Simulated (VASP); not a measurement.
Write the native input for VASP 6.6.1 that does the following.

```
Task                   : single point
Functional             : PBE
Potentials or basis    : VASP PAW PBE potentials, release 64 (Yb, Tl_d, C)
Cutoff                 : 800 eV
k mesh                 : 4 × 4 × 4
Occupations            : fermi-dirac, width 0.1 eV
Spin                   : no spin polarisation
Dipole correction      : no
Second try             : not_converged
Further INCAR settings : ALGO = All; EDIFF = 1e-06; NBANDS = 52
```

The structure of Yb3TlC lies in POSCAR:

```
Yb3TlC
1.0
    5.8052674409      0.0000000000      0.0000000000
    0.0000000000      5.8052674409      0.0000000000
    0.0000000000      0.0000000000      5.8052674409
Yb Tl C
3 1 1
Direct
    0.0000000000      0.5000000000      0.5000000000
    0.5000000000      0.5000000000      0.0000000000
    0.5000000000      0.0000000000      0.5000000000
    0.5000000000      0.5000000000      0.5000000000
    0.0000000000      0.0000000000      0.0000000000
```

One way to write it, as run:

INCAR

```
PREC = Accurate ; ENCUT = 800
EDIFF = 1E-6 ; ISMEAR = -1
SIGMA = 0.1 ; LREAL = False
LASPH = True ; NELM = 300
ALGO = All ; ISIF = 2
LWAVE = False ; LCHARG = False
GGA = PE ; NBANDS = 52
GGA_COMPAT = False ; LMAXMIX = 6
ISEARCH = 1 ; KPAR = 4
```

KPOINTS

```
Automatic mesh
0
Gamma
  4 4 4
```

Potentials or basis: VASP PAW PBE potentials, release 64 (Yb, Tl_d, C).

Command:

```sh
$ cat potpaw_PBE.64/Yb/POTCAR potpaw_PBE.64/Tl_d/POTCAR potpaw_PBE.64/C/POTCAR > POTCAR
$ mpirun -np 4 vasp_std > vasp.out
```

Results of the run:

| Quantity | Value |
| --- | --- |
| Pressure | -0.2 GPa |
| Band gap on the k mesh | zero (an odd number of electrons rules out a gap without spin polarisation) |

Caveat: spin-orbit coupling is left out, which moves the levels of the heavy elements.

Wall time 11 min on 4 MPI ranks on Intel(R) Xeon(R) Platinum 8259CL CPU @ 2.50GHz (Skylake/Cascade Lake), with other jobs on the host, peak memory 0.68 GiB a rank.
